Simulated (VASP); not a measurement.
# InSi11N15 (a cell with a defect) in VASP: single point with PBE

Aim: the single point of InSi11N15 (a cell with a defect) with PBE.

Program: VASP 6.6.1. These are calculated values, not measurements. Logs are shortened: lines on timing, memory, paths and dates and some standing lists are left out, and cuts for length are marked.

## (1) The cell of the first run

The cell holds a defect, 27 atoms: a = 7.663 Å, b = 7.663 Å, c = 5.852 Å, α = 90.00°, β = 90.00°, γ = 120.00°.

## (2) Single point, PBE

The input, INCAR:

```
SYSTEM = InSi11N15
PREC = Accurate
ENCUT = 520
EDIFF = 1E-6
ISMEAR = -1
SIGMA = 0.01
LREAL = .FALSE.
LASPH = .TRUE.
NELM = 120
ALGO = Normal
ISIF = 2
LWAVE = .FALSE.
LCHARG = .FALSE.
GGA = PE
NBANDS = 85
NELECT = 130.0
GGA_COMPAT = .FALSE.
```

The input, KPOINTS:

```
Automatic mesh
0
Gamma
  1 1 1
  0.25 0.25 0.25
```

The input, POSCAR:

```
InSi11N15
1.0
    7.6633883300      0.0000000000      0.0000000000
   -3.8316941700      6.6366889800      0.0000000000
    0.0000000000      0.0000000000      5.8522780000
Si N In
11 15 1
Direct
    0.2315286463      0.8285306147      0.3654578610
    0.4120173392      0.2468821433      0.1227885962
    0.8296064212      0.6046680825      0.1305477969
    0.1852145958      0.4221963706      0.3684749768
    0.5995430137      0.7769829226      0.3770295943
    0.7779127260      0.1828554877      0.1278404751
    0.2308215428      0.8282046991      0.8863000015
    0.8268740283      0.5989149125      0.6299538402
    0.1853022991      0.4217991846      0.8728314000
    0.6014072375      0.7781093879      0.8747193828
    0.7925689361      0.1809965788      0.6284515192
    0.3413784362      0.6833276373      0.3730349105
    0.6725740582      0.3414547535      0.1351697578
    0.9728482455      0.6829553131      0.3794409630
    0.3072374122      0.9845328024      0.1242311114
    0.6706362010      0.7057511681      0.1259644535
    0.3422554272      0.3255894628      0.3566838417
    0.0371052923      0.3536230200      0.1202726528
    0.7127275202      0.0388229734      0.3781182302
    0.3421543598      0.6842270315      0.8682960721
    0.9727892634      0.6827916772      0.8801594866
    0.6913626106      1.3374473366      0.6352811674
    0.6706762668      0.7030113983      0.6258458672
    0.3401835980      0.3227809841      0.8882616308
    0.0502213264      0.3394713850      0.6205740739
    0.7130538715      0.0388618482      0.8780237371
    0.3675252771      0.1624787606      0.6220685347
```

Potentials or basis: VASP PAW PBE potentials, release 64 (Si, N, In_d).

On the command line:

```console
$ cat potpaw_PBE.64/Si/POTCAR potpaw_PBE.64/N/POTCAR potpaw_PBE.64/In_d/POTCAR > POTCAR
$ mpirun -np 1 vasp_std > vasp.out
```

OUTCAR:

```text
SYSTEM = InSi11N15
   PREC = Accurate
   ENCUT = 520
   EDIFF = 1E-6
   ISMEAR = -1
   LREAL = .FALSE.
   LASPH = .TRUE.
   NELM = 120
   ISIF = 2
   GGA = PE
   NELECT = 130.0

 ion  position               nearest neighbor table
   1  0.232  0.829  0.365-  12 1.70  14 1.72  15 1.75  27 2.69   7 2.80   4 2.95   3 3.01   5 3.04
                             7 3.05   8 3.11   2 3.13
   2  0.412  0.247  0.123-  24 1.69  17 1.69  13 1.75  15 1.75  27 2.98  27 2.98   3 3.00   4 3.04
                             9 3.05   6 3.08   7 3.11   1 3.13
   3  0.830  0.605  0.131-  14 1.74  16 1.74  21 1.75  13 1.76   8 2.92   8 2.93   2 3.00   1 3.01
                             7 3.03   5 3.04   6 3.05  10 3.06
   4  0.185  0.422  0.368-  17 1.70  25 1.73  12 1.74  18 1.75   9 2.90   9 2.95   1 2.95   5 2.97
                            11 3.04   2 3.04   6 3.06  27 3.30
   5  0.600  0.777  0.377-  12 1.73  19 1.74  23 1.75  16 1.75  10 2.91  10 2.94   4 2.97   1 3.04
                             3 3.04  11 3.06   6 3.07   8 3.08
   6  0.778  0.183  0.128-  26 1.75  18 1.75  19 1.75  13 1.76  11 2.93  11 2.93   3 3.05   4 3.06
                             5 3.07  10 3.07   2 3.08   9 3.10
   7  0.231  0.828  0.886-  20 1.70  21 1.72  15 1.74  27 2.71   1 2.80   9 2.96   3 3.03   1 3.05
                            10 3.05   8 3.08   2 3.11
   8  0.827  0.599  0.630-  22 1.74  23 1.74  21 1.76  14 1.76   3 2.92   3 2.93  10 3.05   5 3.08
                             7 3.08  11 3.08   1 3.11  27 3.44
   9  0.185  0.422  0.873-  24 1.70  25 1.73  18 1.75  20 1.75   4 2.90   4 2.95   7 2.96  10 2.99
[... 8 lines left out ...]
  15  0.307  0.985  0.124-   7 1.74   1 1.75   2 1.75
  16  0.671  0.706  0.126-   3 1.74  10 1.75   5 1.75
  17  0.342  0.326  0.357-   2 1.69   4 1.70  27 2.06
  18  0.037  0.354  0.120-   6 1.75   9 1.75   4 1.75
  19  0.713  0.039  0.378-   5 1.74  11 1.74   6 1.75
  20  0.342  0.684  0.868-   7 1.70  10 1.74   9 1.75
  21  0.973  0.683  0.880-   7 1.72   3 1.75   8 1.76
  22  0.691  0.337  0.635-  11 1.72   8 1.74  27 2.15
  23  0.671  0.703  0.626-   8 1.74  10 1.74   5 1.75
  24  0.340  0.323  0.888-   2 1.69   9 1.70  27 2.06
  25  0.050  0.339  0.621-  11 1.73   4 1.73   9 1.73
  26  0.713  0.039  0.878-  10 1.74  11 1.74   6 1.75
  27  0.368  0.162  0.622-  24 2.06  17 2.06  22 2.15   1 2.69   7 2.71   2 2.98   2 2.98  11 3.19
                             9 3.29   4 3.30   8 3.44

  LATTYP: Found a hexagonal cell.
 ALAT       =     7.6633883300
 C/A-ratio  =     0.7636671597

  Lattice vectors:

 A1 = (   7.6633883300,   0.0000000000,   0.0000000000)
 A2 = (  -3.8316941700,   6.6366889800,   0.0000000000)
 A3 = (   0.0000000000,   0.0000000000,   5.8522780000)

Analysis of symmetry for initial positions (statically):
=====================================================================
 Subroutine PRICEL returns:
 Original cell was already a primitive cell.

 Routine SETGRP: Setting up the symmetry group for a
 hexagonal supercell.

 Subroutine GETGRP returns: Found  1 space group operations
 (whereof  1 operations were pure point group operations)
 out of a pool of 24 trial point group operations.

The static configuration has the point symmetry C_1 .

Analysis of symmetry for dynamics (positions and initial velocities):
=====================================================================
 Subroutine PRICEL returns:
 Original cell was already a primitive cell.

 Routine SETGRP: Setting up the symmetry group for a
 hexagonal supercell.

 Subroutine GETGRP returns: Found  1 space group operations
 (whereof  1 operations were pure point group operations)
 out of a pool of 24 trial point group operations.

The dynamic configuration has the point symmetry C_1 .

 Subroutine INISYM returns: Found  1 space group operations
 (whereof  1 operations are pure point group operations),
 and found     1 'primitive' translations

----------------------------------------------------------------------------------------

                                     Primitive cell

  volume of cell :     297.6441

  direct lattice vectors                    reciprocal lattice vectors
     7.663388330  0.000000000  0.000000000     0.130490582  0.075338772  0.000000000
    -3.831694170  6.636688980  0.000000000     0.000000000  0.150677545  0.000000000
     0.000000000  0.000000000  5.852278000     0.000000000  0.000000000  0.170873632

  length of vectors
     7.663388330  7.663388339  5.852278000     0.150677545  0.150677545  0.170873632

  position of ions in fractional coordinates (direct lattice)
     0.231528646  0.828530615  0.365457861
     0.412017339  0.246882143  0.122788596
     0.829606421  0.604668082  0.130547797
     0.185214596  0.422196371  0.368474977
     0.599543014  0.776982923  0.377029594
     0.777912726  0.182855488  0.127840475
[... 19 lines left out ...]
     0.713053872  0.038861848  0.878023737
     0.367525277  0.162478761  0.622068535

  ion indices of the primitive-cell ions
   primitive index   ion index
                 1           1
                 2           2
                 3           3
                 4           4
                 5           5
                 6           6
[... 19 lines left out ...]
                26          26
                27          27

----------------------------------------------------------------------------------------

 KPOINTS: Automatic mesh

Automatic generation of k-mesh.
 Grid dimensions read from file:
 generate k-points for:    1    1    1

 Generating k-lattice:

  Cartesian coordinates                     Fractional coordinates (reciprocal lattice)
     0.130490582  0.075338772  0.000000000     1.000000000  0.000000000  0.000000000
     0.000000000  0.150677545  0.000000000     0.000000000  1.000000000  0.000000000
     0.000000000  0.000000000  0.170873632     0.000000000  0.000000000  1.000000000

  Length of vectors
     0.150677545  0.150677545  0.170873632

  Shift w.r.t. Gamma in fractional coordinates (k-lattice)
     0.250000000  0.250000000  0.250000000

 Subroutine IBZKPT returns following result:
 ===========================================

 Found      6 irreducible k-points:

 Following reciprocal coordinates:
            Coordinates               Weight
  0.250000  0.250000  0.250000      2.000000
 -0.250000  0.500000  0.250000      2.000000
  0.500000  0.250000  0.250000      2.000000
 -0.250000 -0.250000  0.250000      2.000000
  0.250000  0.500000  0.250000      2.000000
  0.500000 -0.250000  0.250000      2.000000
   k-points           NKPTS =      6   k-points in BZ     NKDIM =      6   number of bands    NBANDS=     85
   number of dos      NEDOS =    301   number of ions     NIONS =     27
   total plane-waves  NPLWV = 172800
   dimension x,y,z NGX =    60 NGY =   60 NGZ =   48
   dimension x,y,z NGXF=   120 NGYF=  120 NGZF=   96
   ions per type =              11  15   1
   NGX,Y,Z   is equivalent  to a cutoff of  13.02, 13.02, 13.64 a.u.
   NGXF,Y,Z  is equivalent  to a cutoff of  26.03, 26.03, 27.27 a.u.
 SYSTEM =  InSi11N15
   PREC   = accura    normal or accurate (medium, high low for compatibility)
   ISTART =      0    job   : 0-new  1-cont  2-samecut
   ICHARG =      2    charge: 1-file 2-atom 10-const
   ISPIN  =      1    spin polarized calculation?
   LNONCOLLINEAR =      F non collinear calculations
   LSORBIT =      F    spin-orbit coupling
   LASPH  =      T    aspherical Exc in radial PAW
   ENCUT  =  520.0 eV  38.22 Ry    6.18 a.u.  14.25 14.25 10.88*2*pi/ulx,y,z
   NELM   =    120;   NELMIN=  2; NELMDL= -5     # of ELM steps
   EDIFF  = 0.1E-05   stopping-criterion for ELM
   LREAL  =      F    real-space projection
   EDIFFG = 0.1E-04   stopping-criterion for IOM
   NSW    =      0    number of steps for IOM
   IBRION =     -1    ionic relax: 0-MD 1-quasi-New 2-CG
   NFREE  =      0    steps in history (QN), initial steepest desc. (CG)
   ISIF   =      2    stress and relaxation
   ISYM   =      2    0-nonsym 1-usesym 2-fastsym
   POTIM  = 0.5000    time-step for ionic-motion
   TEBEG  =    0.0;   TEEND  =   0.0 temperature during run
   PSTRESS=    0.0 pullay stress
   NELECT =     130.0000    total number of electrons
   NUPDOWN=      -1.0000    fix difference up-down
   EMIN   =  10.00;   EMAX   =-10.00  energy-range for DOS
   EFERMI =   0.00;   METHOD = LEGACY
   ISMEAR =    -1;   SIGMA  =   0.01  broadening in eV -4-tet -1-fermi 0-gaus
   EFERMI_NEDOS =   21; number of points for ismear=-14 and -15
   IALGO  =     38    algorithm
   IMIX   =      4    mixing-type and parameters
     AMIX     =   0.40;   BMIX     =  1.00
     AMIX_MAG =   1.60;   BMIX_MAG =  1.00
  volume/ion in A,a.u.               =      11.02        74.39
  Fermi-wavevector in a.u.,A,eV,Ry     =   1.242101  2.347230 20.991267  1.542815
  Thomas-Fermi vector in A             =   2.376470
   LORBIT       =      0    0 simple, 1 ext, 2 COOP (PROOUT), +10 PAW based schemes
   GGA     = PE    functional components
   LHFCALC =     F    Hartree Fock is set to
   AEXX    =    0.0000 exact exchange contribution
   IVDW    =     0    specifies the selected vdW correction
   LEPSILON=     F    determine dielectric tensor
   LRPA    =     F    only Hartree local field effects (RPA)
 non-spin polarized calculation
  energy-cutoff  :      520.00
  volume of cell :      297.64
 maximum number of plane-waves:      8005
 NGX is ok and might be reduce to    60
   NGX = 29   NGY = 29   NGZ = 21

 number of electron     129.9999996 magnetization

 Free energy of the ion-electron system (eV)
  ---------------------------------------------------
  ext. energy  EPLUGINS =         0.00000000
  ---------------------------------------------------
  free energy    TOTEN  =      -223.42538445 eV

  energy without entropy =     -223.42513009  energy(sigma->0) =     -223.42525727

 E-fermi :   6.0165     XC(G=0): -10.6340

 val. band max:        5.9613871011   @ k =  -0.2500  -0.2500   0.2500
 cond. band min:       6.0697566724   @ k =  -0.2500  -0.2500   0.2500
 fundamental gap:      0.1083695713
 Fermi energy:         6.0165262257

 k-point     1 :       0.2500    0.2500    0.2500
  band No.  band energies     occupation
      1     -10.8860      2.00000
      2     -10.4498      2.00000
      3     -10.2590      2.00000
      4      -9.7299      2.00000
      5      -9.4727      2.00000
      6      -9.2649      2.00000
[... 469 lines left out ...]
     76      12.8007      0.00000
     77      12.9360      0.00000
 [bands above 77 left out]

------------------------ aborting loop because EDIFF is reached ----------------------------------------

  FORCE on cell =-STRESS in cart. coord.  units (eV):
  Direction    XX          YY          ZZ          XY          YZ          ZX
  --------------------------------------------------------------------------------------
  -------------------------------------------------------------------------------------
  Total      -10.0660596    -16.1904994     -8.5254085     -0.3288483      0.8341460     -0.0462224
  in kB      -54.1842207    -87.1512417    -45.8911069     -1.7701454      4.4900938     -0.2488087
  external PRESSURE =     -62.4088564 kB  Pullay stress =       0.0000000 kB

 VOLUME and BASIS-vectors are now :
 -----------------------------------------------------------------------------
  energy-cutoff  :      520.00
  volume of cell :      297.64
      direct lattice vectors                 reciprocal lattice vectors
     7.663388330  0.000000000  0.000000000     0.130490582  0.075338772  0.000000000
    -3.831694170  6.636688980  0.000000000     0.000000000  0.150677545  0.000000000
     0.000000000  0.000000000  5.852278000     0.000000000  0.000000000  0.170873632

 POSITION                                       TOTAL-FORCE (eV/Angst)
 -----------------------------------------------------------------------------------
     -1.40038      5.49870      2.13876        -0.010840     -0.163890     -0.241701
      2.21147      1.63848      0.71859        -0.075422      0.340544      0.081823
      4.04069      4.01299      0.76400        -0.354857     -0.120509     -0.142834
     -0.19836      2.80199      2.15642        -0.107368     -0.199862     -0.081700
      1.61737      5.15659      2.20648         0.350141      0.011164     -0.109793
      5.26080      1.21356      0.74816         0.195841      0.183180     -0.011941
[... 19 lines left out ...]
      5.31550      0.25791      5.13844        -0.028124      0.131369     -0.052492
      2.19392      1.07832      3.64052        -0.029332      0.256471      0.018507
 -----------------------------------------------------------------------------------
    total drift:                               -0.000927     -0.000944     -0.000070

  FREE ENERGIE OF THE ION-ELECTRON SYSTEM (eV)
  ---------------------------------------------------
  free  energy   TOTEN  =      -223.4253844514 eV

  energy  without entropy=     -223.4251300948  energy(sigma->0) =     -223.42525727
```

Wall time 14 min (1 thread of Intel Xeon (Emerald Rapids), shared host); peak memory 0.49 GiB.

What came out:

```
Free energy   : -223.4254 eV
Largest force : 0.401 eV/Å
```

Forces on the atoms (eV/Å):
```
Si  -0.011 -0.164 -0.242
Si  -0.075  0.341  0.082
Si  -0.355 -0.121 -0.143
Si  -0.107 -0.200 -0.082
Si   0.350  0.011 -0.110
Si   0.196  0.183 -0.012
Si   0.129 -0.315  0.159
Si  -0.134 -0.108 -0.021
Si  -0.020 -0.075  0.088
Si   0.143 -0.146  0.096
Si   0.042  0.045 -0.143
N   -0.193  0.095  0.085
N   -0.015  0.215 -0.262
N    0.234  0.164  0.261
N   -0.059 -0.245  0.136
N   -0.053  0.053  0.068
N    0.053 -0.191 -0.016
N   -0.146 -0.083  0.218
N   -0.067  0.089 -0.014
N   -0.179  0.003  0.096
N    0.100  0.101 -0.364
N    0.128  0.116 -0.132
N    0.026  0.055  0.042
N    0.111 -0.111  0.102
N   -0.040 -0.102  0.142
N   -0.028  0.131 -0.052
In  -0.029  0.256  0.019
```

Caveat: the cell carries a net charge on a neutralising background, which shifts energy and pressure; the cell is charged against a uniform background, so pressure and absolute levels hang on convention; spin-orbit coupling is left out, which moves the levels of the heavy elements.
